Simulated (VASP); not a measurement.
**PtS2: single point with PBE+D3(BJ)**

Slab: PtS2, a slab with vacuum.

```
Pt S
1.0
     3.54131    0.00000    0.00000
    -1.77065    3.06686    0.00000
     0.00000    0.00000   32.00000
Pt S
1 2
Direct
  0.00000 0.00000 0.50000
  0.33333 0.66667 0.53881
  0.66667 0.33333 0.46119
```

```json
{"Program": "VASP 6.6.1", "Task": "single point", "Functional": "PBE", "Dispersion": "D3(BJ)", "Potentials or basis": "VASP PAW PBE potentials, release 64 (Pt, S)", "Cutoff": "400 eV", "k mesh": "9 × 9 × 1", "Occupations": "gaussian, width 0.02 eV", "Spin": "no spin polarisation"}
```

The largest force is 0.040 eV/Å. The band gap on the k mesh is 1.84 eV, indirect (least direct gap 1.92 eV) and the dispersion energy per atom is -0.276 eV.

Forces in eV/Å, atoms in the order of the input:
```
Pt   0.000  0.000  0.000
S    0.000  0.000 -0.040
S    0.000  0.000  0.040
```

Levels at points of the mesh, in eV from the valence-band top:
| k point | band 8 | band 9 | band 10 | band 11 | band 12 | band 13 | band 14 | band 15 |
| --- | --- | --- | --- | --- | --- | --- | --- | --- |
| (0.00, 0.00, 0.00) | -0.80 | -0.67 | -0.20 | -0.20 | 3.27 | 3.27 | 5.46 | 5.82 |

Wall time 88 s on 1 thread of Intel(R) Xeon(R) Platinum 8488C (Sapphire Rapids), on a shared host, peak memory 0.35 GiB.

Caveat: spin-orbit coupling is left out, which moves the levels of the heavy elements.
